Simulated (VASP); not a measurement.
# MgSi23O47 (a cell with a defect): single point with r2SCAN

System: MgSi23O47 (a cell with a defect).

```
CELL_PARAMETERS angstrom
10.04164 0.00000 0.00000
-5.02082 8.69631 0.00000
0.00000 0.00000 11.01855
ATOMIC_POSITIONS crystal
Si 0.01161 0.24753 0.16481
Si 0.27334 0.26735 0.99931
Si 0.23819 0.02005 0.32298
Si 0.00034 0.23349 0.67828
Si 0.23270 0.99674 0.83560
Si 0.99841 0.72877 0.17632
Si 0.27277 0.76225 0.00186
Si 0.19841 0.58750 0.25072
Si 0.98829 0.73516 0.66967
Si 0.25184 0.78283 0.49396
Si 0.22511 0.48974 0.83437
Si 0.50471 0.23427 0.16501
Si 0.76078 0.24757 0.99738
Si 0.75188 0.01153 0.33712
Si 0.51146 0.22794 0.67328
Si 0.76809 0.25673 0.51422
Si 0.72843 0.98535 0.83166
Si 0.52041 0.76278 0.15588
Si 0.76598 0.75061 0.99791
Si 0.73628 0.48798 0.34364
Si 0.47791 0.73291 0.65974
Si 0.74347 0.75057 0.50043
Si 0.74159 0.48641 0.83902
O 0.07709 0.40759 0.24461
O 0.14845 0.22722 0.10779
O 0.20883 0.15455 0.35911
O 0.43321 0.29747 0.06147
O 0.37445 0.06983 0.22019
O 0.05505 0.36356 0.78869
O 0.30366 0.42172 0.92697
O 0.13939 0.21405 0.63824
O 0.20612 0.12411 0.90459
O 0.46525 0.29714 0.56372
O 0.37335 0.06836 0.73906
O 0.08174 0.87347 0.26351
O 0.28499 0.94625 0.43943
O 0.15190 0.69029 0.13552
O 0.19613 0.66004 0.37898
O 0.44572 0.81734 0.04767
O 0.36717 0.61602 0.21568
O 0.07412 0.87008 0.77069
O 0.26340 0.90475 0.94835
O 0.11312 0.71206 0.59221
O 0.20206 0.61651 0.91347
O 0.40435 0.79754 0.55851
O 0.34077 0.57726 0.72129
O 0.58461 0.36490 0.27035
O 0.78977 0.41387 0.45014
O 0.63500 0.20446 0.10463
O 0.71019 0.12802 0.40577
O 0.91809 0.26581 0.05301
O 0.90102 0.10243 0.24933
O 0.58211 0.35059 0.78668
O 0.80666 0.41441 0.93994
O 0.64600 0.19120 0.62608
O 0.69096 0.10634 0.90083
O 0.93410 0.29343 0.56630
O 0.85805 0.07080 0.72965
O 0.60234 0.89782 0.25456
O 0.78553 0.91086 0.43390
O 0.63752 0.70876 0.10523
O 0.70494 0.62058 0.39670
O 0.92444 0.76703 0.05999
O 0.88066 0.57107 0.24432
O 0.56841 0.85549 0.76835
O 0.79150 0.90584 0.93097
O 0.59348 0.69107 0.58757
O 0.70420 0.61122 0.90197
O 0.89292 0.78376 0.57902
O 0.87363 0.57279 0.73580
Mg 0.27061 0.24715 0.51120
```

```json
{
  "Program": "VASP 6.6.1",
  "Task": "single point",
  "Functional": "r2SCAN",
  "Potentials or basis": "VASP PAW PBE potentials, release 64 (Si, O, Mg)",
  "Cutoff": "580 eV",
  "k mesh": "1 × 1 × 1",
  "Occupations": "fermi-dirac, width 0.01 eV",
  "Spin": "no spin polarisation",
  "Dipole correction": "no",
  "Further INCAR settings": "LREAL = Auto; ALGO = Normal; EDIFF = 1e-06; NBANDS = 229"
}
```

```yaml
Pressure: -4.9 GPa
Largest_force: 0.441 eV/Å
Band_gap_on_the_k_mesh: 4.62 eV
```

Forces in eV/Å, atoms in the order of the input:
```
Si   0.036 -0.026  0.026
Si   0.001  0.005  0.006
Si  -0.028 -0.048 -0.014
Si  -0.007 -0.041  0.014
Si  -0.090 -0.034  0.064
Si  -0.043  0.018  0.024
Si  -0.013  0.090 -0.095
Si   0.035 -0.137  0.128
Si  -0.002 -0.006 -0.014
Si   0.020 -0.032  0.017
Si  -0.035  0.050  0.024
Si   0.062  0.011 -0.004
Si   0.052 -0.001  0.029
Si  -0.014 -0.005 -0.006
Si   0.050 -0.026  0.066
Si   0.036  0.032 -0.043
Si  -0.043  0.005 -0.017
Si   0.019 -0.008  0.036
Si   0.001 -0.032 -0.025
Si  -0.042  0.011  0.003
Si   0.015 -0.046 -0.024
Si   0.014  0.033 -0.002
Si  -0.035  0.006  0.023
O    0.113  0.090 -0.264
O   -0.110  0.172 -0.169
O    0.309 -0.245  0.022
O   -0.086 -0.252  0.121
O   -0.207  0.247  0.131
O    0.323 -0.042 -0.179
O   -0.220 -0.204 -0.054
O   -0.298  0.089  0.022
O    0.265  0.069  0.075
O    0.095 -0.223  0.259
O   -0.140  0.191  0.085
O    0.242 -0.063 -0.092
O   -0.115 -0.222 -0.183
O    0.044  0.033  0.053
O    0.067  0.171 -0.124
O   -0.127 -0.305  0.193
O   -0.279  0.317 -0.128
O    0.229 -0.053 -0.109
O    0.024 -0.162 -0.141
O   -0.084  0.263 -0.057
O    0.241  0.099  0.080
O   -0.106 -0.188  0.109
O   -0.077  0.163  0.176
O    0.246 -0.051 -0.104
O   -0.122 -0.198 -0.122
O   -0.090  0.195 -0.148
O    0.273  0.057  0.122
O   -0.125 -0.093  0.165
O   -0.234  0.129 -0.007
O    0.259  0.007 -0.172
O   -0.207 -0.225 -0.119
O   -0.148  0.249 -0.167
O    0.272  0.088  0.077
O   -0.149 -0.265  0.190
O   -0.112  0.195  0.152
O    0.224 -0.091 -0.076
O   -0.175 -0.146 -0.100
O   -0.103  0.263 -0.165
O    0.241  0.018  0.151
O   -0.101 -0.156  0.172
O   -0.138  0.213  0.054
O    0.185 -0.006 -0.130
O   -0.165 -0.189 -0.070
O   -0.030  0.290 -0.038
O    0.283  0.065  0.101
O   -0.024 -0.246  0.040
O   -0.189  0.168  0.121
Mg   0.035 -0.034  0.028
```

Stress tensor (GPa, compression positive):
```
-4.96  0.02 -0.40
 0.02 -5.02  1.02
-0.40  1.02 -4.83
```

Levels at points of the mesh, in eV from the valence-band top:
| k point | band 186 | band 187 | band 188 | band 189 | band 190 | band 191 |
| --- | --- | --- | --- | --- | --- | --- |
| (0.00, 0.00, 0.00) | -0.43 | -0.29 | 0.00 | 4.62 | 6.11 | 6.58 |

Wall time 51 min on 1 thread of Intel Xeon 8259CL (shared host), peak memory 1.3 GiB.

Caveat: the k points lie up to 0.72 Å⁻¹ apart; the PAW data sets were made with another functional, which shifts forces and pressure a little.
